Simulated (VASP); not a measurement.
Set up this calculation in VASP 6.6.1, as the native input.

```yaml
Task: molecular dynamics
Functional: PBE
Potentials_or_basis: VASP PAW PBE potentials, release 64 (Ti_sv, S)
Cutoff: 350 eV
k_mesh: 3 × 3 × 3
Occupations: fermi-dirac, width 0.146 eV
Spin: no spin polarisation
Dipole_correction: no
Further_INCAR_settings: PREC = Normal; ALGO = Normal; EDIFF = 1e-05; ISYM = 0; MAXMIX = 40; IBRION = 0; POTIM = 1.5; NSW = 30
```

The structure of TiS2 lies in POSCAR:

```
TiS2
1.0
    6.8218237439     -0.0000000001      0.0000000000
   -3.4109118719      5.9078726624      0.0000000000
    0.0000000000      0.0000000000      5.7407101477
Ti S
4 8
Direct
    0.0000000000      0.0000000000      0.0000000000
    0.0000000000      0.5000000000      0.0000000000
    0.5000000000      0.0000000000      0.0000000000
    0.5000000000      0.5000000000      0.0000000000
    0.1666666667      0.3333333333      0.2448339576
    0.3333333333      0.1666666667      0.7551660424
    0.1666666667      0.8333333333      0.2448339576
    0.3333333333      0.6666666667      0.7551660424
    0.6666666667      0.3333333333      0.2448339576
    0.8333333333      0.1666666667      0.7551660424
    0.6666666667      0.8333333333      0.2448339576
    0.8333333333      0.6666666667      0.7551660424
```

One way to write it, as run:

INCAR

```
  ALGO = Normal
  EDIFF = 1E-5
  ENCUT = 350
  GGA = PE
  GGA_COMPAT = F
  IBRION = 0
  ISIF = 2
  ISMEAR = -1
  ISYM = 0
  LANGEVIN_GAMMA = 10 10
  LASPH = T
  LCHARG = F
  LREAL = F
  LWAVE = F
  MAXMIX = 40
  MDALGO = 3
  NELM = 120
  NELMIN = 4
  NSW = 30
  POTIM = 1.5
  PREC = Normal
  RANDOM_SEED = 7408 0 0
  SIGMA = 0.146
  TEBEG = 1700.0
  TEEND = 1700.0
```

KPOINTS

```
k-points
0
Gamma
  3 3 3
```

Potentials or basis: VASP PAW PBE potentials, release 64 (Ti_sv, S).

Run with:

```bash
$ cat potpaw_PBE.64/Ti_sv/POTCAR potpaw_PBE.64/S/POTCAR > POTCAR
$ mpirun -np 1 vasp_std > vasp.out
```

Run time: 18 min on 1 thread of Oxide Virtual Turin-like Processor, with other jobs on the host, peak memory 0.29 GiB.
